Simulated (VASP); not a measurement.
# ZnS7 (Pm-3m) in VASP: further runs

The runs below take ZnS7 through single point, relaxation of cell and atoms, with PBE.

Program: VASP 6.6.1. These are calculated values, not measurements. Logs are shortened: lines on timing, memory, paths and dates and some standing lists are left out, and cuts for length are marked.

## (1) The cell of the first run

Symmetry: Pm-3m, No. 221, cubic system. Conventional cell: a = 5.142 Å, b = 5.142 Å, c = 5.142 Å, α = 90.00°, β = 90.00°, γ = 90.00°. Within 3.4 Å of Zn (site symmetry m-3m) lie 6 S at 2.57 Å. Within 3.4 Å of S (site symmetry 4/mmm) lie 2 Zn at 2.57 Å and 4 S at 2.57 Å. Within 3.4 Å of S (site symmetry 4/mmm) lie 6 S at 2.57 Å. S (site symmetry m-3m) has 6 S at 2.57 Å within 3.4 Å.

## (2) Single point, PBE

INCAR reads:

```
SYSTEM = ZnS7
PREC     = Accurate       ! precision mode
ENCUT    = 500            ! plane-wave cutoff, eV
EDIFF    = 1E-6           ! SCF threshold, eV
ISMEAR   = 0              ! smearing method
SIGMA    = 0.2            ! smearing width, eV
LREAL    = .FALSE.        ! projectors in reciprocal space
LASPH    = .TRUE.         ! aspherical terms in the spheres
NELM     = 120            ! most SCF steps
ALGO     = Normal         ! electronic algorithm
ISIF     = 2              ! what is computed and relaxed
LWAVE    = .FALSE.        ! write WAVECAR
LCHARG   = .FALSE.        ! write CHGCAR
GGA      = PE             ! functional
NBANDS   = 37             ! bands
GGA_COMPAT= .FALSE.
```

KPOINTS reads:

```
Automatic mesh
0
G
  3 3 3
  0 0 0
```

POSCAR reads:

```
ZnS7
1.0
    5.1419586759      0.0000000000      0.0000000000
    0.0000000000      5.1419586759      0.0000000000
    0.0000000000      0.0000000000      5.1419586759
Zn S
1 7
Direct
    0.0000000000      0.0000000000      0.0000000000
    0.5000000000      0.0000000000      0.0000000000
    0.5000000000      0.0000000000      0.5000000000
    0.5000000000      0.5000000000      0.5000000000
    0.0000000000      0.5000000000      0.5000000000
    0.5000000000      0.5000000000      0.0000000000
    0.0000000000      0.5000000000      0.0000000000
    0.0000000000      0.0000000000      0.5000000000
```

Potentials or basis: VASP PAW PBE potentials, release 64 (Zn, S).

On the command line:

```bash
$ cat potpaw_PBE.64/Zn/POTCAR potpaw_PBE.64/S/POTCAR > POTCAR
$ mpirun -np 1 vasp_std > vasp.out
```

OUTCAR:

```text
SYSTEM = ZnS7
   PREC = Accurate
   ENCUT = 500
   EDIFF = 1E-6
   ISMEAR = 0
   LREAL = .FALSE.
   LASPH = .TRUE.
   NELM = 120
   ISIF = 2
   GGA = PE

 ion  position               nearest neighbor table
   1  0.000  0.000  0.000-   2 2.57   7 2.57   8 2.57   8 2.57   7 2.57   2 2.57
   2  0.500  0.000  0.000-   1 2.57   3 2.57   6 2.57   3 2.57   6 2.57   1 2.57
   3  0.500  0.000  0.500-   2 2.57   4 2.57   8 2.57   2 2.57   4 2.57   8 2.57
   4  0.500  0.500  0.500-   3 2.57   5 2.57   6 2.57   6 2.57   3 2.57   5 2.57
   5  0.000  0.500  0.500-   4 2.57   7 2.57   8 2.57   7 2.57   8 2.57   4 2.57
   6  0.500  0.500  0.000-   2 2.57   4 2.57   7 2.57   4 2.57   2 2.57   7 2.57
   7  0.000  0.500  0.000-   1 2.57   5 2.57   6 2.57   5 2.57   1 2.57   6 2.57
   8  0.000  0.000  0.500-   1 2.57   3 2.57   5 2.57   1 2.57   5 2.57   3 2.57

  LATTYP: Found a simple cubic cell.
 ALAT       =     5.1419586759

  Lattice vectors:

 A1 = (   5.1419586759,   0.0000000000,   0.0000000000)
 A2 = (   0.0000000000,   5.1419586759,   0.0000000000)
 A3 = (   0.0000000000,   0.0000000000,   5.1419586759)

Analysis of symmetry for initial positions (statically):
=====================================================================
 Subroutine PRICEL returns:
 Original cell was already a primitive cell.

 Routine SETGRP: Setting up the symmetry group for a
 simple cubic supercell.

 Subroutine GETGRP returns: Found 48 space group operations
 (whereof 48 operations were pure point group operations)
 out of a pool of 48 trial point group operations.

The static configuration has the point symmetry O_h .

Analysis of symmetry for dynamics (positions and initial velocities):
=====================================================================
 Subroutine PRICEL returns:
 Original cell was already a primitive cell.

 Routine SETGRP: Setting up the symmetry group for a
 simple cubic supercell.

 Subroutine GETGRP returns: Found 48 space group operations
 (whereof 48 operations were pure point group operations)
 out of a pool of 48 trial point group operations.

The dynamic configuration has the point symmetry O_h .

 Subroutine INISYM returns: Found 48 space group operations
 (whereof 48 operations are pure point group operations),
 and found     1 'primitive' translations

----------------------------------------------------------------------------------------
[... 89 lines left out ...]
   NFREE  =      0    steps in history (QN), initial steepest desc. (CG)
   ISIF   =      2    stress and relaxation
   ISYM   =      2    0-nonsym 1-usesym 2-fastsym
   POTIM  = 0.5000    time-step for ionic-motion
   TEBEG  =    0.0;   TEEND  =   0.0 temperature during run
   PSTRESS=    0.0 pullay stress
   NELECT =      54.0000    total number of electrons
   NUPDOWN=      -1.0000    fix difference up-down
   EMIN   =  10.00;   EMAX   =-10.00  energy-range for DOS
   EFERMI =   0.00;   METHOD = LEGACY
   ISMEAR =     0;   SIGMA  =   0.20  broadening in eV -4-tet -1-fermi 0-gaus
   EFERMI_NEDOS =   21; number of points for ismear=-14 and -15
   IALGO  =     38    algorithm
   IMIX   =      4    mixing-type and parameters
     AMIX     =   0.40;   BMIX     =  1.00
     AMIX_MAG =   1.60;   BMIX_MAG =  1.00
  volume/ion in A,a.u.               =      16.99       114.68
  Fermi-wavevector in a.u.,A,eV,Ry     =   1.203402  2.274101 19.703645  1.448177
  Thomas-Fermi vector in A             =   2.339157
   LORBIT       =      0    0 simple, 1 ext, 2 COOP (PROOUT), +10 PAW based schemes
   GGA     = PE    functional components
   LHFCALC =     F    Hartree Fock is set to
   AEXX    =    0.0000 exact exchange contribution
   IVDW    =     0    specifies the selected vdW correction
   LEPSILON=     F    determine dielectric tensor
   LRPA    =     F    only Hartree local field effects (RPA)
 non-spin polarized calculation
 Gauss-broadening in eV      SIGMA  =   0.20
  energy-cutoff  :      500.00
  volume of cell :      135.95
 maximum number of plane-waves:      3483
 NGX is ok and might be reduce to    40

 number of electron      53.9999956 magnetization

 Free energy of the ion-electron system (eV)
  ---------------------------------------------------
  ext. energy  EPLUGINS =         0.00000000
  ---------------------------------------------------
  free energy    TOTEN  =       -26.27062697 eV

  energy without entropy =      -26.14612889  energy(sigma->0) =      -26.20837793

 E-fermi :   6.5159     XC(G=0): -10.6326

 val. band max:        6.3327492891   @ k =   0.3333   0.3333   0.0000
 cond. band min:       6.6068528425   @ k =   0.3333   0.3333   0.3333
 fundamental gap:      0.2741035534
 Fermi energy:         6.5158821329

 k-point     1 :       0.0000    0.0000    0.0000
  band No.  band energies     occupation
      1     -10.2537      2.00000
      2      -7.7583      2.00000
      3      -7.7583      2.00000
      4      -6.6877      2.00000
      5      -4.9696      2.00000
      6      -4.9696      2.00000
[... 149 lines left out ...]
     36      11.6405      0.00000
     37      13.2923      0.00000

------------------------ aborting loop because EDIFF is reached ----------------------------------------

  FORCE on cell =-STRESS in cart. coord.  units (eV):
  Direction    XX          YY          ZZ          XY          YZ          ZX
  --------------------------------------------------------------------------------------
  -------------------------------------------------------------------------------------
  Total       -0.5748778     -0.5748778     -0.5748778      0.0000000      0.0000000     -0.0000000
  in kB       -6.7748606     -6.7748606     -6.7748606      0.0000000      0.0000000     -0.0000000
  external PRESSURE =      -6.7748606 kB  Pullay stress =       0.0000000 kB

 VOLUME and BASIS-vectors are now :
 -----------------------------------------------------------------------------
  energy-cutoff  :      500.00
  volume of cell :      135.95
      direct lattice vectors                 reciprocal lattice vectors
     5.141958676  0.000000000  0.000000000     0.194478420  0.000000000  0.000000000
     0.000000000  5.141958676  0.000000000     0.000000000  0.194478420  0.000000000
     0.000000000  0.000000000  5.141958676     0.000000000  0.000000000  0.194478420

 POSITION                                       TOTAL-FORCE (eV/Angst)
 -----------------------------------------------------------------------------------
      0.00000      0.00000      0.00000         0.000000      0.000000      0.000000
      2.57098      0.00000      0.00000         0.000000      0.000000      0.000000
      2.57098      0.00000      2.57098         0.000000      0.000000      0.000000
      2.57098      2.57098      2.57098         0.000000      0.000000      0.000000
      0.00000      2.57098      2.57098         0.000000      0.000000      0.000000
      2.57098      2.57098      0.00000         0.000000      0.000000      0.000000
      0.00000      2.57098      0.00000         0.000000      0.000000      0.000000
      0.00000      0.00000      2.57098         0.000000      0.000000      0.000000
 -----------------------------------------------------------------------------------
    total drift:                                0.000000      0.000000      0.000000

  FREE ENERGIE OF THE ION-ELECTRON SYSTEM (eV)
  ---------------------------------------------------
  free  energy   TOTEN  =       -26.2706269720 eV

  energy  without entropy=      -26.1461288942  energy(sigma->0) =      -26.20837793
```

OSZICAR:

```text
N       E                     dE             d eps       ncg     rms          rms(c)
DAV:   1     0.389572464577E+03    0.38957E+03   -0.23341E+04   296   0.141E+03
DAV:   2     0.212801139044E+02   -0.36829E+03   -0.34743E+03   312   0.318E+02
DAV:   3    -0.245906996576E+02   -0.45871E+02   -0.44128E+02   379   0.109E+02
DAV:   4    -0.265037163673E+02   -0.19130E+01   -0.18645E+01   360   0.215E+01
DAV:   5    -0.265454607886E+02   -0.41744E-01   -0.41585E-01   392   0.344E+00    0.232E+01
DAV:   6    -0.262887981634E+02    0.25666E+00   -0.84718E-01   392   0.200E+01    0.142E+01
DAV:   7    -0.263066092306E+02   -0.17811E-01   -0.73012E-01   368   0.426E+00    0.250E+00
DAV:   8    -0.262716253995E+02    0.34984E-01   -0.28394E-01   355   0.202E+00    0.444E-01
DAV:   9    -0.262708014179E+02    0.82398E-03   -0.15214E-02   331   0.598E-01    0.252E-01
DAV:  10    -0.262705402812E+02    0.26114E-03   -0.27084E-03   363   0.281E-01    0.919E-02
DAV:  11    -0.262705827326E+02   -0.42451E-04   -0.38013E-04   368   0.952E-02    0.631E-02
DAV:  12    -0.262706241918E+02   -0.41459E-04   -0.77767E-05   342   0.440E-02    0.203E-02
DAV:  13    -0.262706268310E+02   -0.26392E-05   -0.53992E-06   331   0.111E-02    0.883E-03
DAV:  14    -0.262706269720E+02   -0.14094E-06   -0.44619E-07   191   0.447E-03
   1 F= -.26270627E+02 E0= -.26208378E+02  d E =-.124498E+00
```

stdout:

```text
POSCAR found type information on POSCAR ZnS
 POSCAR found :  2 types and       8 ions
 scaLAPACK will be used
 LDA part: xc-table for (Slater+PW92), standard interpolation
 POSCAR, INCAR and KPOINTS ok, starting setup
 FFT: planning ... GRIDC
 FFT: planning ... GRID_SOFT
 FFT: planning ... GRID
 WAVECAR not read
 entering main loop
```

It took 47 s on 1 thread of Intel Xeon 8481C, shared host; peak memory 0.23 GiB.

What came out:

| Quantity | Value |
| --- | --- |
| Free energy | -26.2706 eV |
| Pressure | -0.7 GPa |
| Band gap on the k mesh | zero (bands 27 and 28 overlap by 2.24 eV) |

Caveat: the k points lie up to 0.41 Å⁻¹ apart, too coarse for converged energies and pressures of a metal.

## (3) Relaxation of cell and atoms, PBE

This run uses another cell than the first one, of 21.37 Å³/atom.

INCAR reads:

```
PREC = Accurate ; ENCUT = 500
EDIFF = 1E-7 ; ISMEAR = 0
SIGMA = 0.2 ; LREAL = F
LASPH = T ; NELM = 120
ALGO = Normal ; ISIF = 3
LWAVE = F ; LCHARG = F
GGA = PE ; IBRION = 2
NSW = 36 ; EDIFFG = -0.08
GGA_COMPAT = F ; NELMIN = 4
```

KPOINTS reads:

```
regular mesh
0
Gamma
  3 3 3
```

POSCAR, as its differences from that of step 2:

```diff
@@ -2,5 +2,5 @@
 1.0
-    5.1419586759      0.0000000000      0.0000000000
-    0.0000000000      5.1419586759      0.0000000000
-    0.0000000000      0.0000000000      5.1419586759
+    5.5500000000      0.0000000000      0.0000000000
+    0.0000000000      5.5500000000      0.0000000000
+    0.0000000000      0.0000000000      5.5500000000
 Zn S
```

Potentials or basis: VASP PAW PBE potentials, release 64 (Zn, S).

On the command line:

```bash
$ cat potpaw_PBE.64/Zn/POTCAR potpaw_PBE.64/S/POTCAR > POTCAR
$ mpirun -np 1 vasp_std > vasp.out
```

OUTCAR:

```text
PREC = Accurate
   ENCUT = 500
   EDIFF = 1E-7
   ISMEAR = 0
   LREAL = F
   LASPH = T
   NELM = 120
   ISIF = 3
   GGA = PE
   IBRION = 2
   NSW = 36
   EDIFFG = -0.08
   NELMIN = 4

 ion  position               nearest neighbor table
   1  0.000  0.000  0.000-   2 2.77   7 2.77   8 2.77   8 2.77   7 2.77   2 2.77
   2  0.500  0.000  0.000-   1 2.77   3 2.77   6 2.77   3 2.77   6 2.77   1 2.77
   3  0.500  0.000  0.500-   2 2.77   4 2.77   8 2.77   2 2.77   4 2.77   8 2.77
   4  0.500  0.500  0.500-   3 2.77   5 2.77   6 2.77   6 2.77   3 2.77   5 2.77
   5  0.000  0.500  0.500-   4 2.77   7 2.77   8 2.77   7 2.77   8 2.77   4 2.77
   6  0.500  0.500  0.000-   2 2.77   4 2.77   7 2.77   4 2.77   2 2.77   7 2.77
   7  0.000  0.500  0.000-   1 2.77   5 2.77   6 2.77   5 2.77   1 2.77   6 2.77
   8  0.000  0.000  0.500-   1 2.77   3 2.77   5 2.77   1 2.77   5 2.77   3 2.77

  LATTYP: Found a simple cubic cell.
 ALAT       =     5.5500000000

  Lattice vectors:

 A1 = (   5.5500000000,   0.0000000000,   0.0000000000)
 A2 = (   0.0000000000,   5.5500000000,   0.0000000000)
 A3 = (   0.0000000000,   0.0000000000,   5.5500000000)

Analysis of symmetry for initial positions (statically):
=====================================================================
 Subroutine PRICEL returns:
 Original cell was already a primitive cell.

 Routine SETGRP: Setting up the symmetry group for a
 simple cubic supercell.

 Subroutine GETGRP returns: Found 48 space group operations
 (whereof 48 operations were pure point group operations)
 out of a pool of 48 trial point group operations.

The static configuration has the point symmetry O_h .

Analysis of symmetry for dynamics (positions and initial velocities):
=====================================================================
 Subroutine PRICEL returns:
 Original cell was already a primitive cell.

 Routine SETGRP: Setting up the symmetry group for a
 simple cubic supercell.

 Subroutine GETGRP returns: Found 48 space group operations
 (whereof 48 operations were pure point group operations)
 out of a pool of 48 trial point group operations.

The dynamic configuration has the point symmetry O_h .

 Subroutine INISYM returns: Found 48 space group operations
 (whereof 48 operations are pure point group operations),
 and found     1 'primitive' translations

----------------------------------------------------------------------------------------
[... 94 lines left out ...]
   PSTRESS=    0.0 pullay stress
   NELECT =      54.0000    total number of electrons
   NUPDOWN=      -1.0000    fix difference up-down
   EMIN   =  10.00;   EMAX   =-10.00  energy-range for DOS
   EFERMI =   0.00;   METHOD = LEGACY
   ISMEAR =     0;   SIGMA  =   0.20  broadening in eV -4-tet -1-fermi 0-gaus
   EFERMI_NEDOS =   21; number of points for ismear=-14 and -15
   IALGO  =     38    algorithm
   IMIX   =      4    mixing-type and parameters
     AMIX     =   0.40;   BMIX     =  1.00
     AMIX_MAG =   1.60;   BMIX_MAG =  1.00
  volume/ion in A,a.u.               =      21.37       144.21
  Fermi-wavevector in a.u.,A,eV,Ry     =   1.114927  2.106907 16.912888  1.243062
  Thomas-Fermi vector in A             =   2.251527
   LORBIT       =      0    0 simple, 1 ext, 2 COOP (PROOUT), +10 PAW based schemes
   GGA     = PE    functional components
   LHFCALC =     F    Hartree Fock is set to
   AEXX    =    0.0000 exact exchange contribution
   IVDW    =     0    specifies the selected vdW correction
   LEPSILON=     F    determine dielectric tensor
   LRPA    =     F    only Hartree local field effects (RPA)
 conjugate gradient relaxation of ions
 non-spin polarized calculation
 Gauss-broadening in eV      SIGMA  =   0.20
  energy-cutoff  :      500.00
  volume of cell :      170.95
 maximum number of plane-waves:      4385
   NGX = 21   NGY = 21   NGZ = 21

--------------------------------------- Ionic step        1  -------------------------------------------

 number of electron      53.9999970 magnetization

 Free energy of the ion-electron system (eV)
  ---------------------------------------------------
  ext. energy  EPLUGINS =         0.00000000
  ---------------------------------------------------
  free energy    TOTEN  =       -24.74119004 eV

  energy without entropy =      -24.53840249  energy(sigma->0) =      -24.63979626

 E-fermi :   3.6324     XC(G=0):  -9.5737

 val. band max:        3.5857723728   @ k =   0.3333   0.3333   0.0000
 cond. band min:       3.6653167730   @ k =   0.3333   0.3333   0.3333
 fundamental gap:      0.0795444003
 Fermi energy:         3.6324137160

 k-point     1 :       0.0000    0.0000    0.0000
  band No.  band energies     occupation
      1     -11.0738      2.00000
      2      -9.3733      2.00000
      3      -9.3733      2.00000
      4      -8.6106      2.00000
      5      -7.5122      2.00000
      6      -7.5122      2.00000
[... 212 lines left out ...]
--------------------------------------- Ionic step        3  -------------------------------------------

 number of electron      53.9999960 magnetization

 Free energy of the ion-electron system (eV)
  ---------------------------------------------------
  ext. energy  EPLUGINS =         0.00000000
  ---------------------------------------------------
  free energy    TOTEN  =       -26.28195355 eV

  energy without entropy =      -26.15962962  energy(sigma->0) =      -26.22079159

 E-fermi :   6.6206     XC(G=0): -10.6679

 val. band max:        6.4309578387   @ k =   0.3333   0.3333   0.0000
 cond. band min:       6.7124249017   @ k =   0.3333   0.3333   0.3333
 fundamental gap:      0.2814670630
 Fermi energy:         6.6206352602

 k-point     1 :       0.0000    0.0000    0.0000
  band No.  band energies     occupation
      1     -10.2263      2.00000
      2      -7.7018      2.00000
      3      -7.7018      2.00000
      4      -6.6200      2.00000
      5      -4.8785      2.00000
      6      -4.8785      2.00000
[... 164 lines left out ...]
  FREE ENERGIE OF THE ION-ELECTRON SYSTEM (eV)
  ---------------------------------------------------
  free  energy   TOTEN  =       -26.2819535506 eV

  energy  without entropy=      -26.1596296222  energy(sigma->0) =      -26.22079159

 reached required accuracy - stopping structural energy minimisation
```

CONTCAR:

```text
ZnS7
   1.00000000000000
     5.1292005876773041   -0.0000000000000000    0.0000000000000000
    -0.0000000000000000    5.1292005876773041    0.0000000000000000
    -0.0000000000000000   -0.0000000000000000    5.1292005876773050
  Zn              S
     1     7
Direct
     0.0000000000000000    0.0000000000000000    0.0000000000000000
     0.5000000000000000    0.0000000000000000    0.0000000000000000
     0.5000000000000000    0.0000000000000000    0.5000000000000000
     0.5000000000000000    0.5000000000000000    0.5000000000000000
     0.0000000000000000    0.5000000000000000    0.5000000000000000
     0.5000000000000000    0.5000000000000000    0.0000000000000000
     0.0000000000000000    0.5000000000000000    0.0000000000000000
     0.0000000000000000    0.0000000000000000    0.5000000000000000

  0.00000000E+00  0.00000000E+00  0.00000000E+00
  0.00000000E+00  0.00000000E+00  0.00000000E+00
  0.00000000E+00  0.00000000E+00  0.00000000E+00
  0.00000000E+00  0.00000000E+00  0.00000000E+00
  0.00000000E+00  0.00000000E+00  0.00000000E+00
  0.00000000E+00  0.00000000E+00  0.00000000E+00
  0.00000000E+00  0.00000000E+00  0.00000000E+00
  0.00000000E+00  0.00000000E+00  0.00000000E+00
```

It took 64 s on 1 thread of Intel Xeon (Emerald Rapids), shared host; peak memory 0.25 GiB.

Results:

| Quantity | Value |
| --- | --- |
| Free energy | -26.2820 eV |
| Relaxed volume | 16.87 Å³/atom |
| Relaxed cell | a = 5.129 Å, b = 5.129 Å, c = 5.129 Å, α = 90.00°, β = 90.00°, γ = 90.00° |
| Space group after relaxing (to 0.1 Å) | Pm-3m (No. 221) |
| Energy gained by relaxing | 192.6 meV/atom |
| Ionic steps | 3 |
| Pressure after relaxing | -0.1 GPa |
| Band gap on the k mesh | zero (bands 27 and 28 overlap by 2.25 eV) |

Step by step:
```csv
step,energy change (eV),largest force (eV/Å),pressure (GPa),volume (Å³)
1,0.0000,0.0000,-11.00,170.95
2,-1.5313,0.0000,-1.30,137.15
3,-1.5408,0.0000,-0.06,134.94
```

Final structure:
```xyz
8
Lattice="5.1292 0.0000 0.0000 0.0000 5.1292 0.0000 0.0000 0.0000 5.1292" Properties=species:S:1:pos:R:3 pbc="T T T"
Zn    0.0000    0.0000    0.0000
S     2.5646    0.0000    0.0000
S     2.5646    0.0000    2.5646
S     2.5646    2.5646    2.5646
S     0.0000    2.5646    2.5646
S     2.5646    2.5646    0.0000
S     0.0000    2.5646    0.0000
S     0.0000    0.0000    2.5646
```

Caveat: the k points lie up to 0.41 Å⁻¹ apart in the final cell, too coarse for converged energies and pressures of a metal; the volume moved by over 15 % at a fixed basis, so the end points are rough.

The gap in the log of VASP goes by the Fermi energy; the results here count the filled bands.